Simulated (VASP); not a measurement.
Wanted: the native input for a VASP 6.6.1 run.

```yaml
Task: single point
Functional: PBEsol
Potentials_or_basis: VASP PAW PBE potentials, release 64 (Al, Fe_sv)
Cutoff: 690 eV
k_mesh: 6 × 6 × 6, shifted
Occupations: fermi-dirac, width 0.1 eV
Spin: no spin polarisation
Hubbard_terms: Fe d U = 6.0 eV
Dipole_correction: no
Further_INCAR_settings: ALGO = Normal; EDIFF = 1e-06; NBANDS = 16
```

The structure of AlFe lies in POSCAR:

```
AlFe
1.0
    2.8560365352      0.0000000000      0.0000000000
    0.0000000000      2.8560365352      0.0000000000
    0.0000000000      0.0000000000      2.8560365352
Al Fe
1 1
Direct
    0.0000000000      0.0000000000      0.0000000000
    0.5000000000      0.5000000000      0.5000000000
```

One way to write it, as run:

INCAR

```
PREC = Accurate ; ENCUT = 690
EDIFF = 1E-6 ; ISMEAR = -1
SIGMA = 0.1 ; LREAL = False
LASPH = True ; NELM = 200
ALGO = Normal ; ISIF = 2
LWAVE = False ; LCHARG = False
LMAXMIX = 4 ; LDAU = True
LDAUTYPE = 2 ; LDAUL = -1 2
LDAUU = 0 6 ; LDAUJ = 0 0
LDAUPRINT = 1 ; GGA = PS
NBANDS = 16 ; GGA_COMPAT = False
```

KPOINTS

```
Automatic mesh
0
Gamma
  6 6 6
  0.5 0.5 0.5
```

Potentials or basis: VASP PAW PBE potentials, release 64 (Al, Fe_sv).

The run is started by

```sh
$ cat potpaw_PBE.64/Al/POTCAR potpaw_PBE.64/Fe_sv/POTCAR > POTCAR
$ mpirun -np 1 vasp_std > vasp.out
```

Results of the run:

```
Pressure               : 0.5 GPa
Band gap on the k mesh : zero (an odd number of electrons rules out a gap without spin polarisation)
```

Caveat: the k points lie up to 0.37 Å⁻¹ apart, too coarse for converged energies and pressures of a metal; the PAW data sets were made with another functional, which shifts forces and pressure a little; the run has no spin polarisation; U without spin polarisation on a metal has little footing; the U is typed as a test and isn't derived for this compound.

It took 4.4 s on 1 thread of Intel(R) Xeon(R) Platinum 8488C (Sapphire Rapids) (shared host), peak memory 0.13 GiB.
